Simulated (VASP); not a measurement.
Al: single point with PBE+D3(BJ)

The system is Al, a slab with vacuum.

```
CELL_PARAMETERS angstrom
8.44864 0.00000 0.00000
0.00000 8.44864 0.00000
0.00000 0.00000 23.97409
ATOMIC_POSITIONS crystal
Al 0.16667 0.16667 0.33369
Al 0.16667 0.50000 0.33369
Al 0.16667 0.83333 0.33369
Al 0.50000 0.16667 0.33369
Al 0.50000 0.50000 0.33369
Al 0.50000 0.83333 0.33369
Al 0.83333 0.16667 0.33369
Al 0.83333 0.50000 0.33369
Al 0.83333 0.83333 0.33369
Al 0.33333 0.33333 0.41676
Al 0.33333 0.66667 0.41676
Al 0.33333 0.00000 0.41676
Al 0.66667 0.33333 0.41676
Al 0.66667 0.66667 0.41676
Al 0.66667 0.00000 0.41676
Al 0.00000 0.33333 0.41676
Al 0.00000 0.66667 0.41676
Al 0.00000 0.00000 0.41676
Al 0.49867 0.50080 0.50939
Al 0.49887 0.83139 0.50958
Al 0.50037 0.16708 0.50793
Al 0.83342 0.49938 0.50850
Al 0.83447 0.83277 0.50834
Al 0.83451 0.16697 0.50846
Al 0.16809 0.50070 0.50985
Al 0.16858 0.83085 0.51011
Al 0.16680 0.16624 0.50828
Al 0.66522 0.66614 0.59446
Al 0.66909 0.00107 0.59435
Al 0.66726 0.33330 0.59635
Al 0.99798 0.66571 0.59494
Al 0.00174 0.99906 0.59675
Al 0.00032 0.33202 0.59640
Al 0.33243 0.66383 0.60837
Al 0.33480 0.00141 0.59387
Al 0.33397 0.33255 0.59492
```

```yaml
Program: VASP 6.6.1
Task: single point
Functional: PBE
Dispersion: D3(BJ)
Potentials_or_basis: VASP PAW PBE potentials, release 64 (Al)
Cutoff: 400 eV
k_mesh: 3 × 3 × 1
Occupations: gaussian, width 0.1 eV
Spin: no spin polarisation
```

```
Largest force              : 0.482 eV/Å
Band gap on the k mesh     : zero (bands 54 and 55 overlap by 0.38 eV)
Dispersion energy per atom : -0.241 eV
```

Forces on the atoms (eV/Å):
```
Al   0.006  0.000 -0.445
Al   0.004  0.006 -0.421
Al   0.004 -0.005 -0.424
Al  -0.008 -0.002 -0.449
Al  -0.007  0.007 -0.423
Al  -0.006 -0.005 -0.429
Al   0.001  0.000 -0.447
Al   0.002  0.007 -0.442
Al   0.000 -0.007 -0.448
Al  -0.009  0.017  0.411
Al  -0.005  0.000  0.482
Al  -0.004 -0.019  0.422
Al  -0.011  0.021  0.434
Al  -0.009  0.000  0.422
Al  -0.016 -0.023  0.441
Al   0.021  0.025  0.438
Al   0.018 -0.004  0.426
Al   0.022 -0.023  0.448
Al  -0.006  0.012  0.034
Al  -0.008 -0.005 -0.005
Al   0.045 -0.003 -0.022
Al   0.003 -0.028 -0.028
Al  -0.008  0.040 -0.036
Al  -0.003 -0.014  0.006
Al   0.002  0.010  0.021
Al   0.007  0.000  0.003
Al  -0.037 -0.003 -0.018
Al   0.000  0.029  0.115
Al  -0.035 -0.037  0.087
Al  -0.005 -0.001 -0.015
Al   0.041 -0.001  0.105
Al  -0.004  0.001 -0.026
Al   0.005  0.012 -0.007
Al  -0.012  0.073 -0.450
Al   0.014 -0.086  0.155
Al  -0.002  0.007  0.084
```

Levels at points of the mesh, in eV from the Fermi level:
```
           k point  band 51  band 52  band 53  band 54  band 55  band 56  band 57  band 58
(0.00, 0.00, 0.00)    -0.38    -0.37    -0.36    -0.31    -0.31    -0.24    -0.23     0.20
```

Run time: 29 min on 1 thread of Oxide Virtual Turin-like Processor, with other jobs on the host, peak memory 0.98 GiB.
